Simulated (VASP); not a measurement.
Runs of VASP 6.6.1 on SiC. It takes space group F-43m (No. 216, cubic). The conventional cell has a = 4.356 Å, b = 4.356 Å, c = 4.356 Å, α = 90.00°, β = 90.00°, γ = 90.00°. Within 2.5 Å of Si (site symmetry -43m) lie 4 C at 1.89 Å. C (site symmetry -43m) has 4 Si at 1.89 Å within 2.5 Å. 

```csv
level,k mesh,grid for exact exchange (PRECFOCK),share of exact exchange,screening parameter,gap on the mesh (eV),pressure (GPa)
PBE,10 × 10 × 10,-,-,-,1.36,3.5
HSE06,6 × 6 × 6,Normal,0.25,0.2079 1/Å,(b),-1.5
r2SCAN,6 × 6 × 6,-,-,-,1.72,(c)
PBE0,6 × 6 × 6,Normal,0.25,-,(a),-1.7
```

Alike in all rows: task single point; potentials or basis VASP PAW PBE potentials, release 64 (Si, C); no spin polarisation; cell as given; cutoff (eV) 520; smearing gaussian 0.01 eV.

Q: Estimate the missing entries.

A: (a) 2.98; (b) 2.23; (c) -0.1.

Caveats: the PAW data sets were made with another functional, which shifts forces and pressure a little (at least some runs); the cell stands under pressure (at least some runs).

A k mesh can miss the band edges.

Wall time of the runs with 2 atoms in the input: PBE single point, 13 s; r2SCAN single point, 29 s; PBE0 single point, 8.4 min; HSE06 single point, 9.6 min. They ran on one MPI rank of Intel Xeon Platinum 8375C (Ice Lake). This isn't a like-for-like benchmark. The hosts were shared, so the times are rough.
